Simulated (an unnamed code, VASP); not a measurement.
**One calculation of Cr, two programs**

The input INCAR:

```
SYSTEM = Cr
ALGO = Normal ; EDIFF = 1E-6
ENCUT = 520 ; GGA = CA
ISIF = 2 ; ISMEAR = -1
LASPH = .True. ; LCHARG = .False.
LREAL = .False. ; LWAVE = .False.
NBANDS = 19 ; NELM = 60
PREC = Accurate ; SIGMA = 0.1
```

File KPOINTS:

```
k-points
0
Gamma
  17 17 8
  0 0 0
```

The input POSCAR:

```
Cr
1.0
    2.5297916894      0.0000000000      0.0000000000
   -1.2648958447      2.1908638693      0.0000000000
    0.0000000000      0.0000000000      4.5126891031
Cr
2
Direct
    0.3333333333      0.6666666667      0.2500000000
    0.6666666667      0.3333333333      0.7500000000
```

Input for the unnamed code:

```yaml
crystal:
  lattice:
    - [2.5297916894, 0.0, 0.0]
    - [-1.2648958447, 2.1908638693, 0.0]
    - [0.0, 0.0, 4.5126891031]
  atoms:
    - { symbol: Cr, position: [0.3333333333, 0.6666666667, 0.25] }
    - { symbol: Cr, position: [0.6666666667, 0.3333333333, 0.75] }
hamiltonian:
  xc: lda
  pseudopotentials:
    kind: paw
    paw:
      Cr: "pseudopotentials/Cr.paw"
basis:
  ecutwfc: 420
  fft_grid_basis: typed
kpoints:
  mp_grid: { grid: [17, 17, 8], shift: [0, 0, 0] }
magnetization:
  spin_polarized: false
scf:
  occupations: { method: fermi_dirac, width: 0.1 }
  lower_state_search: "off"
output:
  stress: true
```

Alike in both runs: task single point; functional LDA; k mesh 17 × 17 × 8; occupations fermi-dirac, width 0.1 eV; no spin polarisation.

|  | VASP | unnamed code |
| --- | --- | --- |
| version | VASP 6.6.1 | unnamed code |
| potentials or method | VASP PAW LDA potentials, release 64 (Cr_pv), cutoff 520 eV | plane waves (420 eV) with PAW, scalar-relativistic |
| valence electrons in the cell | 24 | 28 |

|  | VASP | unnamed code | unnamed code less VASP |
| --- | --- | --- | --- |
| pressure (GPa) | -24.5 | -24.5 | +0.02 |
| traceless stress, the component that is largest in VASP (GPa) | 1.64 | 1.64 | +0.002 |

LDA's correlation is that of Perdew and Zunger in VASP and of Perdew and Wang (1992) in the unnamed code. VASP's potentials hold 24 valence electrons a cell and the unnamed code's 28, so a difference there can come from the potentials and not from the codes.
